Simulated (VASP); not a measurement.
# Ti3Ag4N4 (an interface model) in VASP: further runs, part 2 of 2

VASP 6.6.1. The steps go on from the part before.

### Step 3. Single point, PBE

The input, INCAR:

```
SYSTEM = Ti3Ag4N4
PREC = Accurate
ENCUT = 520
EDIFF = 1E-6
ISMEAR = 1
SIGMA = 0.1
LREAL = .FALSE.
LASPH = .TRUE.
NELM = 120
ALGO = Normal
ISIF = 2
LWAVE = .FALSE.
LCHARG = .FALSE.
LDIPOL = .TRUE.
IDIPOL = 3
DIPOL = 0.5 0.5 0.456
GGA = PE
NBANDS = 61
GGA_COMPAT = .FALSE.
NELMDL = -8
```

The input, KPOINTS:

```
regular mesh
0
G
  15 15 1
  0 0 0
```

The input, POSCAR:

```
Ti3Ag4N4
1.0
    3.0028735734      0.0000000291      0.0000000000
   -1.5014368119      2.6005647843      0.0000000000
    0.0000000000      0.0000000000     27.9838459386
N Ti Ag
4 3 4
Direct
    0.3333333333      0.6666666667      0.2144094137
    0.0000000000      0.0000000000      0.2969277510
    0.6666666667      0.3333333333      0.3807847520
    0.3333333333      0.6666666667      0.4633772595
    0.6666666667      0.3333333333      0.2419508018
    0.3333333333      0.6666666667      0.3373317922
    0.0000000000      0.0000000000      0.4300706628
    1.0000000000      0.0000000000      0.5373259160
    0.6666666667      0.3333333333      0.6198620982
    0.3333333333      0.6666666667      0.7041115774
    1.0000000000      0.0000000000      0.7875805509
```

Potentials or basis: VASP PAW PBE potentials, release 64 (N, Ti_sv, Ag).

Launch:

```sh
$ cat potpaw_PBE.64/N/POTCAR potpaw_PBE.64/Ti_sv/POTCAR potpaw_PBE.64/Ag/POTCAR > POTCAR
$ mpirun -np 1 vasp_std > vasp.out
```

OUTCAR:

```text
SYSTEM = Ti3Ag4N4
   PREC = Accurate
   ENCUT = 520
   EDIFF = 1E-6
   ISMEAR = 1
   LREAL = .FALSE.
   LASPH = .TRUE.
   NELM = 120
   ISIF = 2
   GGA = PE
   NELMDL = -8

 ion  position               nearest neighbor table
   1  0.333  0.667  0.214-   5 1.90   5 1.90   5 1.90
   2  0.000  0.000  0.297-   6 2.07   6 2.07   6 2.07   5 2.32   5 2.32   5 2.32
   3  0.667  0.333  0.381-   6 2.12   6 2.12   6 2.12   7 2.22   7 2.22   7 2.22
   4  0.333  0.667  0.463-   7 1.97   7 1.97   7 1.97
   5  0.667  0.333  0.242-   1 1.90   1 1.90   1 1.90   2 2.32   2 2.32   2 2.32
   6  0.333  0.667  0.337-   2 2.07   2 2.07   2 2.07   3 2.12   3 2.12   3 2.12
   7  0.000  0.000  0.430-   4 1.97   4 1.97   4 1.97   3 2.22   3 2.22   3 2.22   8 3.00
   8  0.000  0.000  0.537-   9 2.89   9 2.89   9 2.89   7 3.00
   9  0.667  0.333  0.620-   8 2.89   8 2.89   8 2.89  10 2.93  10 2.93  10 2.93
  10  0.333  0.667  0.704-  11 2.91  11 2.91  11 2.91   9 2.93   9 2.93   9 2.93
  11  0.000  0.000  0.788-  10 2.91  10 2.91  10 2.91

  LATTYP: Found a hexagonal cell.
 ALAT       =     3.0028735734
 C/A-ratio  =     9.3190223480

  Lattice vectors:

 A1 = (   3.0028735734,   0.0000000291,   0.0000000000)
 A2 = (  -1.5014368119,   2.6005647843,   0.0000000000)
 A3 = (   0.0000000000,   0.0000000000,  27.9838459386)

Analysis of symmetry for initial positions (statically):
=====================================================================
 Subroutine PRICEL returns:
 Original cell was already a primitive cell.

 Routine SETGRP: Setting up the symmetry group for a
 hexagonal supercell.

 Subroutine GETGRP returns: Found  6 space group operations
 (whereof  6 operations were pure point group operations)
 out of a pool of 24 trial point group operations.

The static configuration has the point symmetry C_3v.

Analysis of symmetry for dynamics (positions and initial velocities):
=====================================================================
 Subroutine PRICEL returns:
 Original cell was already a primitive cell.

 Routine SETGRP: Setting up the symmetry group for a
 hexagonal supercell.

 Subroutine GETGRP returns: Found  6 space group operations
 (whereof  6 operations were pure point group operations)
 out of a pool of 24 trial point group operations.

The dynamic configuration has the point symmetry C_3v.

 Subroutine INISYM returns: Found  6 space group operations
 (whereof  6 operations are pure point group operations),
 and found     1 'primitive' translations

----------------------------------------------------------------------------------------

                                     Primitive cell

  volume of cell :     218.5305

  direct lattice vectors                    reciprocal lattice vectors
     3.002873573  0.000000029  0.000000000     0.333014351  0.192265930  0.000000000
    -1.501436812  2.600564784  0.000000000    -0.000000004  0.384531853  0.000000000
     0.000000000  0.000000000 27.983845939     0.000000000  0.000000000  0.035734902

  length of vectors
     3.002873573  3.002873573 27.983845939     0.384531853  0.384531853  0.035734902

  position of ions in fractional coordinates (direct lattice)
[... 86 lines left out ...]
   NGXF,Y,Z  is equivalent  to a cutoff of  26.57, 26.57, 24.95 a.u.
 SYSTEM =  Ti3Ag4N4
   PREC   = accura    normal or accurate (medium, high low for compatibility)
   ISTART =      0    job   : 0-new  1-cont  2-samecut
   ICHARG =      2    charge: 1-file 2-atom 10-const
   ISPIN  =      1    spin polarized calculation?
   LNONCOLLINEAR =      F non collinear calculations
   LSORBIT =      F    spin-orbit coupling
   LASPH  =      T    aspherical Exc in radial PAW
   ENCUT  =  520.0 eV  38.22 Ry    6.18 a.u.   5.58  5.58 52.03*2*pi/ulx,y,z
   NELM   =    120;   NELMIN=  2; NELMDL= -8     # of ELM steps
   EDIFF  = 0.1E-05   stopping-criterion for ELM
   LREAL  =      F    real-space projection
   EDIFFG = 0.1E-04   stopping-criterion for IOM
   NSW    =      0    number of steps for IOM
   IBRION =     -1    ionic relax: 0-MD 1-quasi-New 2-CG
   NFREE  =      0    steps in history (QN), initial steepest desc. (CG)
   ISIF   =      2    stress and relaxation
   ISYM   =      2    0-nonsym 1-usesym 2-fastsym
   POTIM  = 0.5000    time-step for ionic-motion
   TEBEG  =    0.0;   TEEND  =   0.0 temperature during run
   PSTRESS=    0.0 pullay stress
   NELECT =     100.0000    total number of electrons
   NUPDOWN=      -1.0000    fix difference up-down
   EMIN   =  10.00;   EMAX   =-10.00  energy-range for DOS
   EFERMI =   0.00;   METHOD = LEGACY
   ISMEAR =     1;   SIGMA  =   0.10  broadening in eV -4-tet -1-fermi 0-gaus
   EFERMI_NEDOS =   21; number of points for ismear=-14 and -15
   IALGO  =     38    algorithm
   IMIX   =      4    mixing-type and parameters
     AMIX     =   0.40;   BMIX     =  1.00
     AMIX_MAG =   1.60;   BMIX_MAG =  1.00
  volume/ion in A,a.u.               =      19.87       134.07
  Fermi-wavevector in a.u.,A,eV,Ry     =   1.261549  2.383982 21.653752  1.591506
  Thomas-Fermi vector in A             =   2.395002
   LORBIT       =      0    0 simple, 1 ext, 2 COOP (PROOUT), +10 PAW based schemes
   GGA     = PE    functional components
   LHFCALC =     F    Hartree Fock is set to
   AEXX    =    0.0000 exact exchange contribution
   IVDW    =     0    specifies the selected vdW correction
   LEPSILON=     F    determine dielectric tensor
   LRPA    =     F    only Hartree local field effects (RPA)
 non-spin polarized calculation
 Methfessel and Paxton  Order N= 1 SIGMA  =   0.10
  energy-cutoff  :      520.00
  volume of cell :      218.53
 maximum number of plane-waves:      5957
 NGX is ok and might be reduce to    24
   NGX = 11   NGY = 11   NGZ =105

 dipolmoment           0.000000      0.000000      0.145237 electrons x Angstroem

 number of electron     100.0000011 magnetization

 dipolmoment           0.000000      0.000000     -0.102362 electrons x Angstroem

 Free energy of the ion-electron system (eV)
  ---------------------------------------------------
  ext. energy  EPLUGINS =         0.00000000
  ---------------------------------------------------
  free energy    TOTEN  =       -76.27782438 eV

  energy without entropy =      -76.28138391  energy(sigma->0) =      -76.27901089

 E-fermi :   3.3620     XC(G=0):  -8.3465

 val. band max:        3.3455329876   @ k =   0.3333   0.0667   0.0000
 cond. band min:       3.4461516606   @ k =   0.0667   0.0000   0.0000
 fundamental gap:      0.1006186730
 Fermi energy:         3.3619581757

 k-point     1 :       0.0000    0.0000    0.0000
  band No.  band energies     occupation
      1     -54.6724      2.00000
      2     -54.2313      2.00000
      3     -53.6187      2.00000
      4     -30.9847      2.00000
      5     -30.7198      2.00000
      6     -30.7198      2.00000
[... 1525 lines left out ...]
     60       6.2894      0.00000
     61       6.4500      0.00000

 [... further k-points ...]

------------------------ aborting loop because EDIFF is reached ----------------------------------------

 vacuum level on the upper side and lower side of the slab       (xc-potential included)        -1.794         0.806

  FORCE on cell =-STRESS in cart. coord.  units (eV):
  Direction    XX          YY          ZZ          XY          YZ          ZX
  --------------------------------------------------------------------------------------
  -------------------------------------------------------------------------------------
  Total        0.3714632      0.3714632     -0.0086733      0.0000000     -0.0000000     -0.0000000
  in kB        2.7234175      2.7234175     -0.0635889      0.0000000     -0.0000000     -0.0000000
  external PRESSURE =       1.7944153 kB  Pullay stress =       0.0000000 kB

 VOLUME and BASIS-vectors are now :
 -----------------------------------------------------------------------------
  energy-cutoff  :      520.00
  volume of cell :      218.53
      direct lattice vectors                 reciprocal lattice vectors
     3.002873573  0.000000029  0.000000000     0.333014351  0.192265930  0.000000000
    -1.501436812  2.600564784  0.000000000    -0.000000004  0.384531853  0.000000000
     0.000000000  0.000000000 27.983845939     0.000000000  0.000000000  0.035734902

 POSITION                                       TOTAL-FORCE (eV/Angst)
 -----------------------------------------------------------------------------------
     -0.00000      1.73371      6.00000         0.000000     -0.000000     -0.068373
      0.00000      0.00000      8.30918         0.000000     -0.000000     -0.051307
      1.50144      0.86685     10.65582         0.000000      0.000000      0.003821
     -0.00000      1.73371     12.96708        -0.000000      0.000000      0.038088
      1.50144      0.86685      6.77071         0.000000      0.000000      0.076577
     -0.00000      1.73371      9.43984        -0.000000     -0.000000      0.027009
      0.00000      0.00000     12.03503        -0.000000      0.000000     -0.020857
      0.00000      0.00000     15.03645         0.000000     -0.000000      0.003564
      1.50144      0.86685     17.34613         0.000000     -0.000000     -0.000120
     -0.00000      1.73371     19.70375         0.000000      0.000000      0.000690
      0.00000      0.00000     22.03953         0.000000      0.000000     -0.009092
 -----------------------------------------------------------------------------------
    total drift:                                0.000000      0.000000     -0.002060

  FREE ENERGIE OF THE ION-ELECTRON SYSTEM (eV)
  ---------------------------------------------------
  free  energy   TOTEN  =       -76.2778243786 eV

  energy  without entropy=      -76.2813839144  energy(sigma->0) =      -76.27901089

 vacuum level on the upper side and lower side of the slab         7.002         9.649
```

It took 38 min on 1 thread of Intel Xeon 8259CL, shared host; peak memory 0.52 GiB.

Results:

```yaml
Free_energy: -76.2778 eV
Largest_force: 0.077 eV/Å
Band_gap_on_the_k_mesh: zero (bands 50 and 51 overlap by 2.59 eV)
```

Forces in eV/Å, atoms in the order of the input:
```
N    0.000  0.000 -0.068
N    0.000  0.000 -0.051
N    0.000  0.000  0.004
N    0.000  0.000  0.038
Ti   0.000  0.000  0.077
Ti   0.000  0.000  0.027
Ti   0.000  0.000 -0.021
Ag   0.000  0.000  0.004
Ag   0.000  0.000  0.000
Ag   0.000  0.000  0.001
Ag   0.000  0.000 -0.009
```

Levels at points of the mesh, in eV from the Fermi level:
| k point | band 49 | band 50 | band 51 | band 52 | band 53 | band 54 |
| --- | --- | --- | --- | --- | --- | --- |
| (0.00, 0.00, 0.00) | -1.75 | -1.12 | -1.12 | -0.09 | 0.28 | 0.28 |

The gap in the log of VASP goes by the Fermi energy; the results here count the filled bands.